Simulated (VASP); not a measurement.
LaSI, 3 atoms in the cell. The cell holds a slab with vacuum, 3 atoms: a = 4.340 Å, b = 4.406 Å, c = 32.000 Å, α = 90.00°, β = 90.00°, γ = 119.50°.  This cell differs from its parent crystal: strain along x -0.020.

| Item | Value |
| --- | --- |
| Program | VASP 6.6.1 |
| Task | relaxation of the atoms |
| Functional | PBE |
| Dispersion | D3(BJ) |
| Potentials or basis | VASP PAW PBE potentials, release 64 (La, S, I) |
| Cutoff | 450 eV |
| k mesh | 6 × 6 × 1 |
| Occupations | gaussian, width 0.02 eV |
| Spin | no spin polarisation |
| Dipole correction | yes |
| Further INCAR settings | ALGO = Normal; EDIFF = 1e-07; NELMDL = -8; IBRION = 2; EDIFFG = -0.01; NSW = 60 |

Potentials or basis: VASP PAW PBE potentials, release 64 (La, S, I).

Run with:

```sh
$ cat potpaw_PBE.64/La/POTCAR potpaw_PBE.64/S/POTCAR potpaw_PBE.64/I/POTCAR > POTCAR
$ mpirun -np 1 vasp_std > vasp.out
```

Hardware: 1 thread of Intel Xeon 8259CL, with other jobs on the host.

Question: How long does it take, and how much memory?

Answer: It took 34 min on 1 thread of Intel Xeon 8259CL (shared host), peak memory 0.62 GiB. Counts: scf iterations 122, k points 13, ion steps 8.
